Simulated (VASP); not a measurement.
Write the native input for VASP 6.6.1 that does the following.

* Task: single point
* Functional: HSE06
* Potentials or basis: VASP PAW PBE potentials, release 64 (Y_sv, N)
* Cutoff: 520 eV
* k mesh: 6 × 6 × 6
* Occupations: gaussian, width 0.01 eV
* Spin: no spin polarisation
* Dipole correction: no
* Grid for exact exchange (PRECFOCK): Normal
* Further INCAR settings: ALGO = Normal; EDIFF = 1e-06; NBANDS = 15
* Share of exact exchange: 0.25
* Screening parameter: 0.2079 1/Å

Crystal: YN.

```
CELL_PARAMETERS angstrom
0.00000 2.44805 2.44805
2.58734 0.00000 2.44805
2.58734 2.44805 0.00000
ATOMIC_POSITIONS crystal
Y 0.00000 0.00000 0.00000
N 0.50000 0.50000 0.50000
```

This cell differs from its parent crystal: uniaxial x strain +5.7%.

These files were run (other wordings do the same):

POSCAR

```
YN
1.0
    0.0000000000      2.4480481424      2.4480481424
    2.5873420817      0.0000000000      2.4480481424
    2.5873420817      2.4480481424      0.0000000000
Y N
1 1
Direct
    0.0000000000      0.0000000000      0.0000000000
    0.5000000000      0.5000000000      0.5000000000
```

INCAR.step1

```
PREC     = Accurate       # precision mode
ENCUT    = 520            # plane-wave cutoff, eV
EDIFF    = 1E-5           # SCF threshold, eV
ISMEAR   = 0              # smearing method
SIGMA    = 0.01           # smearing width, eV
LREAL    = F              # projectors in reciprocal space
LASPH    = T              # aspherical terms in the spheres
NELM     = 100            # most SCF steps
ALGO     = Normal         # electronic algorithm
ISIF     = 2              # what is computed and relaxed
LWAVE    = T              # write WAVECAR
LCHARG   = F              # write CHGCAR
GGA      = PE             # functional
NBANDS   = 15             # bands
```

INCAR.step2

```
PREC     = Accurate       # precision mode
ENCUT    = 520            # plane-wave cutoff, eV
EDIFF    = 1E-6           # SCF threshold, eV
ISMEAR   = 0              # smearing method
SIGMA    = 0.01           # smearing width, eV
LREAL    = F              # projectors in reciprocal space
LASPH    = T              # aspherical terms in the spheres
NELM     = 100            # most SCF steps
ALGO     = Normal         # electronic algorithm
ISIF     = 2              # what is computed and relaxed
LWAVE    = F              # write WAVECAR
LCHARG   = F              # write CHGCAR
GGA      = PE             # functional
LHFCALC  = T              # exact exchange
HFSCREEN = 0.2079         # screening, 1/A
PRECFOCK = Normal       
ISTART   = 1            
NBANDS   = 15             # bands
```

KPOINTS

```
Automatic mesh
0
Gamma
  6 6 6
```

Potentials or basis: VASP PAW PBE potentials, release 64 (Y_sv, N).

Launch:

```sh
$ cat potpaw_PBE.64/Y_sv/POTCAR potpaw_PBE.64/N/POTCAR > POTCAR
$ cp INCAR.step1 INCAR
$ mpirun -np 1 vasp_std > vasp.out
$ cp INCAR.step2 INCAR
$ mpirun -np 1 vasp_std > vasp.out
```

Results of the run:

```yaml
Pressure: -9.0 GPa
Band_gap_on_the_k_mesh: 1.11 eV (least direct gap 1.64 eV)
```

Caveat: the cell differs from its parent crystal (uniaxial x strain +5.7%); the cell stands under tension; the PAW data sets were made with another functional, which shifts forces and pressure a little.

It took 35 min on 1 thread of AMD EPYC 9R45 96-Core Processor (Zen 5) (shared host), peak memory 0.26 GiB.
